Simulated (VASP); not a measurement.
A run of VASP 6.6.1:

File INCAR:

```
SYSTEM = In2Sb
PREC     = Accurate       ! precision mode
ENCUT    = 500            ! plane-wave cutoff, eV
EDIFF    = 1E-6           ! SCF threshold, eV
ISMEAR   = 0              ! smearing method
SIGMA    = 0.1            ! smearing width, eV
LREAL    = .False.        ! projectors in reciprocal space
LASPH    = .True.         ! aspherical terms in the spheres
NELM     = 120            ! most SCF steps
ALGO     = Normal         ! electronic algorithm
ISIF     = 2              ! what is computed and relaxed
LWAVE    = .False.        ! write WAVECAR
LCHARG   = .True.         ! write CHGCAR
GGA      = PS             ! functional
LELF     = .True.         ! ELF
LVHAR    = .True.       
NBANDS   = 40             ! bands
GGA_COMPAT= .False.
```

The input KPOINTS:

```
regular mesh
0
Gamma
  12 12 6
  0 0 0
```

The input POSCAR:

```
In2Sb
1.0
    5.3799042018      0.0000000000      0.0000000000
   -2.6899521009      4.6591337087      0.0000000000
    0.0000000000      0.0000000000      6.7225520000
In Sb
4 2
Direct
    0.6666666700      0.3333333300      0.2500000000
    0.3333333300      0.6666666700      0.7500000000
    0.0000000000      0.0000000000      0.5000000000
    0.0000000000      0.0000000000      0.0000000000
    0.6666666700      0.3333333300      0.7500000000
    0.3333333300      0.6666666700      0.2500000000
```

Potentials or basis: VASP PAW PBE potentials, release 64 (In_d, Sb).

The run is started by

```console
$ cat potpaw_PBE.64/In_d/POTCAR potpaw_PBE.64/Sb/POTCAR > POTCAR
$ mpirun -np 1 vasp_std > vasp.out
```

Hardware: 1 thread of Oxide Virtual Turin-like Processor, with other jobs on the host.

Problem. Estimate the wall time of this run.

Solution. Wall time 11 min on 1 thread of Oxide Virtual Turin-like Processor, with other jobs on the host, peak memory 0.47 GiB. Counts: scf iterations 12, k points 76.
